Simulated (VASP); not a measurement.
**I: relaxation of shape and atoms at fixed volume with LDA**

I:

```xyz
2
Lattice="3.0406 0.0000 0.0000 -1.5203 2.6333 0.0000 0.0000 0.0000 3.7501" Properties=species:S:1:pos:R:3 pbc="T T T"
I     0.0000    1.7555    0.9375
I     1.5203    0.8778    2.8126
```

```json
{"Program": "VASP 6.6.1", "Task": "relaxation of shape and atoms at fixed volume", "Functional": "LDA", "Potentials or basis": "VASP PAW LDA potentials, release 64 (I)", "Cutoff": "600 eV", "k mesh": "12 × 12 × 7", "Occupations": "fermi-dirac, width 0.08 eV", "Spin": "no spin polarisation", "Dipole correction": "no", "Further INCAR settings": "ALGO = Normal; EDIFF = 1e-07; IBRION = 2; EDIFFG = -0.005; NSW = 50; ISIF = 4"}
```

```yaml
Energy_gained_by_relaxing: 1082.4 meV/atom
Ionic_steps: 9
Pressure_after_relaxing: 161.9 GPa
Band_gap_on_the_k_mesh: zero (bands 7 and 8 overlap by 10.43 eV)
```

Step by step:
```
step  energy change (eV)  largest force (eV/Å)  pressure (GPa)  volume (Å³)
   1              0.0000                0.0000          189.52        30.03
   2             -1.9489                0.0000          165.19        30.03
   3             -2.1598                0.0000          161.91        30.03
   4             -2.1618                0.0000          161.90        30.03
   5             -2.1648                0.0000          161.89        30.03
   6             -2.1160                0.0000          162.45        30.03
   7             -2.1638                0.0000          161.88        30.03
   8             -2.1640                0.0000          161.90        30.03
   9             -2.1648                0.0000          161.89        30.03
```

Final structure:
```
I
1.0
     2.72413    0.00000    0.00000
    -1.36206    2.35917    0.00000
     0.00000    0.00000    4.67209
I
2
Direct
  0.33333 0.66667 0.25000
  0.66667 0.33333 0.75000
```

Levels at points of the mesh, in eV from the Fermi level:
```
           k point  band 4  band 5  band 6  band 7  band 8  band 9  band 10  band 11
(0.00, 0.00, 0.00)    2.59    2.59    3.49    5.07    5.07    7.35     7.90     9.51
(0.50, 0.00, 0.00)   -9.42   -7.75   -4.73   -3.16    1.65    2.26     6.35     8.48
```

It took 59 s on 1 thread of AMD EPYC 9R45 96-Core Processor (Zen 5), on a shared host, peak memory 0.12 GiB.

Caveat: a cell axis changed by over 15 % at a fixed basis, so the end point is rough; spin-orbit coupling is left out, which moves the levels of the heavy elements.
